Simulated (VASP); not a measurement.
Wanted: the native input for a VASP 6.6.1 run.

```yaml
Task: single point
Functional: PBE
Dispersion: D3(BJ)
Potentials_or_basis: VASP PAW PBE potentials, release 64 (Zr_sv, Se, F, H)
Cutoff: 520 eV
k_mesh: 2 × 2 × 1
Occupations: fermi-dirac, width 0.05 eV
Spin: no spin polarisation
Dipole_correction: no
Further_INCAR_settings: ALGO = Normal; EDIFF = 1e-06; NBANDS = 65; NELMDL = -8
```

The structure of Zr4HSe8F lies in POSCAR:

```
Zr4HSe8F
1.0
    7.6000000000      0.0000000000      0.0000000000
   -3.8000000000      6.5817930000      0.0000000000
    0.0000000000      0.0000000000     13.9000000000
Zr Se F H
4 8 1 1
Direct
    0.0034732458     -0.0011850874      0.1820215827
   -0.0098996644      0.4832269869      0.1692158273
    0.5230878325     -0.0484822297      0.1809856115
    0.4907304396      0.4532503529      0.1581223022
    0.3660680489      0.1360571504      0.2723597122
    0.1891823076      0.3163119837      0.0461438849
    0.3301040564      0.6232344287      0.2785251799
    0.1604273409      0.7980652081      0.0688129496
    0.8456352998      0.1400074417      0.3046187050
    0.6609889787      0.2998726943      0.0578129496
    0.8501527479      0.6536212853      0.2885827338
    0.7024100786      0.8375833151      0.0527410072
    0.1032196597      1.0123077405      0.5113093525
    0.2141496875      1.0488783224      0.4740935252
```

The input as run:

INCAR

```
  PREC = Accurate
  ENCUT = 520
  EDIFF = 1E-6
  ISMEAR = -1
  SIGMA = 0.05
  LREAL = F
  LASPH = T
  NELM = 120
  ALGO = Normal
  ISIF = 2
  LWAVE = F
  LCHARG = F
  GGA = PE
  IVDW = 12
  NBANDS = 65
  GGA_COMPAT = F
  NELMDL = -8
```

KPOINTS

```
regular mesh
0
Gamma
  2 2 1
```

Potentials or basis: VASP PAW PBE potentials, release 64 (Zr_sv, Se, F, H).

Launch:

```sh
$ cat potpaw_PBE.64/Zr_sv/POTCAR potpaw_PBE.64/Se/POTCAR potpaw_PBE.64/F/POTCAR potpaw_PBE.64/H/POTCAR > POTCAR
$ mpirun -np 1 vasp_std > vasp.out
```

Results of the run:

| Property | Result |
| --- | --- |
| Largest force | 2.189 eV/Å |
| Band gap on the k mesh | 0.86 eV |
| Dispersion energy per atom | -0.235 eV |

Caveat: the k points lie up to 0.48 Å⁻¹ apart; the atoms stand as in a frame of molecular dynamics.

Run time: 16 min on 1 thread of Intel Xeon 8259CL (shared host), peak memory 0.84 GiB.
